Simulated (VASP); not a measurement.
Pr2B, 3 atoms in the cell. The structure is tetragonal, space group P4/mmm (No. 123). The conventional cell has a = 3.929 Å, b = 3.929 Å, c = 5.357 Å, α = 90.00°, β = 90.00°, γ = 90.00°. Pr (site symmetry 4/mmm) has 2 B at 2.68 Å within 3.5 Å. Within 3.7 Å of Pr (site symmetry 4/mmm) lie 4 B at 2.78 Å. Within 3.5 Å of B (site symmetry 4/mmm) lie 6 Pr at 2.68 to 2.78 Å. The cell was generated, and may not be a known phase.

| Quantity | Value |
| --- | --- |
| Program | VASP 6.6.1 |
| Task | single point |
| Functional | PBE |
| Potentials or basis | VASP PAW PBE potentials, release 64 (Pr_3, B), 4f in core |
| Cutoff | 500 eV |
| k mesh | 10 × 10 × 8 |
| Occupations | gaussian, width 0.1 eV |
| Spin | no spin polarisation |
| Dipole correction | no |
| Further INCAR settings | ALGO = Normal; EDIFF = 1e-06; NBANDS = 20 |

Potentials or basis: VASP PAW PBE potentials, release 64 (Pr_3, B), 4f in core.

Command:

```bash
$ cat potpaw_PBE.64/Pr_3/POTCAR potpaw_PBE.64/B/POTCAR > POTCAR
$ mpirun -np 1 vasp_std > vasp.out
```

Hardware: 1 thread of Intel(R) Xeon(R) Platinum 8488C (Sapphire Rapids), with other jobs on the host.

Task: How long does it take, and how much memory?

Result: Run time: 2.2 min on 1 thread of Intel(R) Xeon(R) Platinum 8488C (Sapphire Rapids), on a shared host, peak memory 0.28 GiB. Counts: scf iterations 14, k points 105.
